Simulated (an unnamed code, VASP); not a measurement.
**Sb: VASP beside the unnamed code**

Contents of INCAR:

```
  PREC = Accurate
  ENCUT = 520
  EDIFF = 1E-6
  ISMEAR = 0
  SIGMA = 0.02
  LREAL = F
  LASPH = T
  NELM = 60
  ALGO = Normal
  ISIF = 2
  LWAVE = F
  LCHARG = F
  LDIPOL = T
  IDIPOL = 3
  DIPOL = 0.5 0.5 0.500
  GGA = PE
  IVDW = 12
  IBRION = 2
  NSW = 60
  EDIFFG = -0.01
```

Contents of KPOINTS:

```
Automatic mesh
0
Gamma
  9 9 1
```

File POSCAR:

```
Sb
1.0
    4.2314325874      0.0000000000      0.0000000000
   -2.1157162937      3.6645281151      0.0000000000
    0.0000000000      0.0000000000     28.0000000000
Sb
2
Direct
    0.3333333333      0.6666666667      0.5294645393
    0.6666666667      0.3333333333      0.4705354607
```

Input for the unnamed code:

```yaml
crystal:
  lattice:
    - [4.2314325874, 0.0, 0.0]
    - [-2.1157162937, 3.6645281151, 0.0]
    - [0.0, 0.0, 28.0]
  atoms:
    - { symbol: Sb, position: [0.3333333333, 0.6666666667, 0.5294645393] }
    - { symbol: Sb, position: [0.6666666667, 0.3333333333, 0.4705354607] }
  periodic: [true, true, false]
basis:
  ecutwfc: 420
kpoints:
  mp_grid: { grid: [9, 9, 1] }
  band_path:
    path:
      - [0, 0, 0]
      - [0.5, 0, 0]
      - [0.3333333333333, 0.3333333333333, 0]
      - [0, 0, 0]
    npoints: 8
hamiltonian:
  xc: pbe
  dispersion: d3bj
scf:
  occupations: { method: gaussian, width: 0.02 }
output:
  forces: true
  stress: true
  eigenvalues: true
relax:
  adjacent_minimum: "off"
  f_tol: 0.01
  max_steps: 40
```

Change from the starting cell: biaxial strain +0.040, atoms relaxed.

Alike in both runs: task relaxation of the atoms; functional PBE; dispersion D3(BJ); k mesh 9 × 9 × 1; occupations gaussian, width 0.02 eV; no spin polarisation.

|  | VASP | unnamed code |
| --- | --- | --- |
| version | VASP 6.6.1 | unnamed code |
| potentials or method | VASP PAW PBE potentials, release 64 (Sb) | scalar-relativistic, plane waves, PAW |
| plane-wave cutoff (eV) | 520 | 420 |
| valence electrons in the cell | 10 | 30 |

```tsv
	VASP	unnamed code	unnamed code less VASP
gap on the k mesh at the Fermi level, each at its own relaxed structure (eV)	1.40	1.43	+0.034
```

VASP's potentials hold 10 valence electrons a cell and the unnamed code's 30, so a difference there can come from the potentials and not from the codes. The unnamed code's warnings: stress scf threshold loose.

Neither program's run includes spin-orbit coupling.

Cost of the runs:

- unnamed code: 36 s of wall time on 1 thread (processor not recorded), started by `dft run input.yaml --threads 1 --pin off --max-ram 3072MiB --backend cpu --events-out ev --progress --plain --runs-dir out`.

Each time is that of a single run on a host shared with other jobs, which can slow it. The unnamed code's time covers its whole relaxation, of 5 steps. The unnamed code was a development build.
